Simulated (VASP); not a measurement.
# C: single point with PBE

The system is C, a slab with vacuum.

```
C
1.0
     2.39252    0.00000    0.00000
    -1.19626    2.07198    0.00000
     0.00000    0.00000   16.00000
C
2
Cartesian
  0.0000 1.3813 8.0000
  1.1963 0.6907 8.0000
```

This cell differs from its parent crystal: plane stretched by 0.97.

```json
{
 "Program": "VASP 6.6.1",
 "Task": "single point",
 "Functional": "PBE",
 "Potentials or basis": "VASP PAW PBE potentials, release 64 (C)",
 "Cutoff": "520 eV",
 "k mesh": "18 × 18 × 1",
 "Occupations": "fermi-dirac, width 0.05 eV",
 "Spin": "no spin polarisation",
 "Dipole correction": "yes",
 "Further INCAR settings": "ALGO = Normal; EDIFF = 1e-06; NBANDS = 11; NELMDL = -8"
}
```

```
Band gap on the k mesh : zero (filled and empty bands touch)
```

Levels at points of the mesh, in eV from the Fermi level:
| k point | band 1 | band 2 | band 3 | band 4 | band 5 | band 6 | band 7 | band 8 | band 9 |
| --- | --- | --- | --- | --- | --- | --- | --- | --- | --- |
| (0.00, 0.00, 0.00) | -20.26 | -8.25 | -3.00 | -3.00 | 2.96 | 3.85 | 4.31 | 5.94 | 6.60 |
| (0.50, 0.00, 0.00) | -14.59 | -13.84 | -6.67 | -2.54 | 1.71 | 8.28 | 11.33 | 11.47 | 12.27 |

Run time: 42 s on 1 thread of Intel Xeon 8481C, with other jobs on the host, peak memory 0.18 GiB.

Caveat: the cell differs from its parent crystal (plane stretched by 0.97).
